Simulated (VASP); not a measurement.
Crystal: Ce.

```xyz
1
Lattice="0.0000 2.3681 2.3681 2.3681 0.0000 2.3681 2.3681 2.3681 0.0000" Properties=species:S:1:pos:R:3 pbc="T T T"
Ce    0.0000    0.0000    0.0000
```

Base run:

| Item | Value |
| --- | --- |
| Program | VASP 6.6.1 |
| Functional | PBE |
| Potentials or basis | VASP PAW PBE potentials, release 64 (Ce) |
| Cutoff | 500 eV |
| k mesh | 11 × 11 × 11 |
| Occupations | methfessel-paxton, width 0.2 eV |
| Spin | collinear spin, ferromagnetic start |
| Starting moments | [1.0] μB |

Its results: band gap on the k mesh zero (filled and empty bands overlap); pressure -0.4 GPa; net moment 0.00 μB per cell.

Task: The run is repeated on the same cell with these changes: occupations from methfessel-paxton, width 0.2 eV to gaussian, width 0.2 eV. What comes out?

Result: Band gap on the k mesh zero (filled and empty bands overlap); pressure 0.0 GPa; net moment 0.00 μB per cell.

Caveats: the magnetic or orbital state may not be the lowest; the moments typed at the start vanished in this run; spin-orbit coupling is left out, which moves the levels of the heavy elements; semilocal functionals describe open f shells poorly, which spoils levels, moments and volumes.

Run times: two timed runs behind this (PBE single point) took 34 s of wall time each, on one MPI rank of Intel Xeon (Emerald Rapids) or Intel Xeon 8481C. Launch command: `mpirun -np 1 vasp_std > vasp.out`. The hosts were shared with other jobs.
